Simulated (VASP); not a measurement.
**Si10H4F: single point with PBE**

System: Si10H4F, a slab with vacuum.

```xyz
30
Lattice="7.6792 0.0000 0.0000 0.0000 7.6792 0.0000 0.0000 0.0000 18.2555" Properties=species:S:1:pos:R:3 pbc="T T T"
H     3.1438    0.0000    1.0000
H     0.6958    0.0000    1.0000
H     6.9834    0.0000    1.0000
H     4.5354    0.0000    1.0000
H     3.1438    3.8396    1.0000
H     0.6958    3.8396    1.0000
H     6.9834    3.8396    1.0000
H     4.5354    3.8396    1.0000
Si    1.9198    0.0000    1.8655
Si    5.7594    0.0000    1.8655
Si    1.9198    3.8396    1.8655
Si    5.7594    3.8396    1.8655
Si    2.0342    1.9185    3.1845
Si    5.7815    1.9255    3.1514
Si    1.9052    5.7602    3.2512
Si    5.6819    5.7626    3.2891
Si    0.0520    1.9308    4.3936
Si    3.9297    1.8653    4.6068
Si   -0.0281    5.7541    4.5978
Si    3.7499    5.8361    4.7589
Si   -0.0356    0.0925    5.7896
Si    3.5765    0.0977    6.2195
Si   -0.0145    3.7753    5.8942
Si    3.8038    3.8027    5.9979
Si    1.5585    0.5119    7.5533
Si    5.7693    0.7741    7.0278
Si    1.8673    2.6783    6.7282
Si    5.7438    3.1523    7.1015
F     5.8380    3.6421    8.6529
F     6.7302    0.6577    8.4494
```

* Program: VASP 6.6.1
* Task: single point
* Functional: PBE
* Potentials or basis: VASP PAW PBE potentials, release 64 (H, Si, F)
* Cutoff: 520 eV
* k mesh: 2 × 2 × 1
* Occupations: gaussian, width 0.05 eV
* Spin: no spin polarisation
* Dipole correction: no
* Further INCAR settings: LREAL = Auto; ALGO = Normal; EDIFF = 1e-06; NBANDS = 72

```yaml
Largest_force: 1.308 eV/Å
Band_gap_on_the_k_mesh: 0.77 eV (least direct gap 0.88 eV)
```

Forces in eV/Å, atoms in the order of the input:
```
H   -0.623 -0.126 -0.045
H    0.605  0.027  0.030
H   -0.610 -0.130  0.013
H    0.612 -0.040 -0.024
H   -0.653  0.134 -0.068
H    0.595 -0.031  0.056
H   -0.596  0.146  0.046
H    0.642  0.065 -0.051
Si   0.154 -0.125  0.002
Si  -0.135 -0.285  0.023
Si   0.367  0.132  0.023
Si  -0.385  0.353 -0.013
Si  -0.040  0.020 -0.034
Si  -0.032  0.001  0.027
Si   0.014  0.006 -0.002
Si   0.023  0.004  0.007
Si  -0.004 -0.003  0.010
Si  -0.113 -0.025 -0.062
Si   0.033  0.049  0.021
Si   0.027 -0.011 -0.016
Si   0.093  0.045  0.064
Si   0.388  0.007 -0.059
Si  -0.056  0.039 -0.004
Si  -0.006 -0.014 -0.055
Si   0.729 -0.088 -0.323
Si   0.325 -0.053  0.451
Si  -0.024  0.131 -0.022
Si  -0.039 -0.063 -0.207
F   -0.012  0.108  0.145
F   -1.278 -0.270  0.068
```

Levels at points of the mesh, in eV from the valence-band top:
```csv
k point,band 48,band 49,band 50,band 51,band 52,band 53,band 54,band 55
"(0.00, 0.00, 0.00)",-0.51,-0.37,-0.28,-0.24,0.77,1.35,1.50,1.68
"(0.50, 0.00, 0.00)",-0.76,-0.44,-0.38,-0.18,1.19,1.90,2.16,2.20
"(0.00, 0.50, 0.00)",-0.91,-0.36,-0.18,0.00,0.88,1.67,1.81,2.16
"(0.50, 0.50, 0.00)",-1.01,-0.95,-0.71,-0.09,1.43,2.11,2.25,2.36
```

Run time: 5.9 min on 1 thread of Intel(R) Xeon(R) 6975P-C (Granite Rapids), on a shared host, peak memory 1 GiB.

Caveat: there is no dipole correction, which matters where the two faces differ.
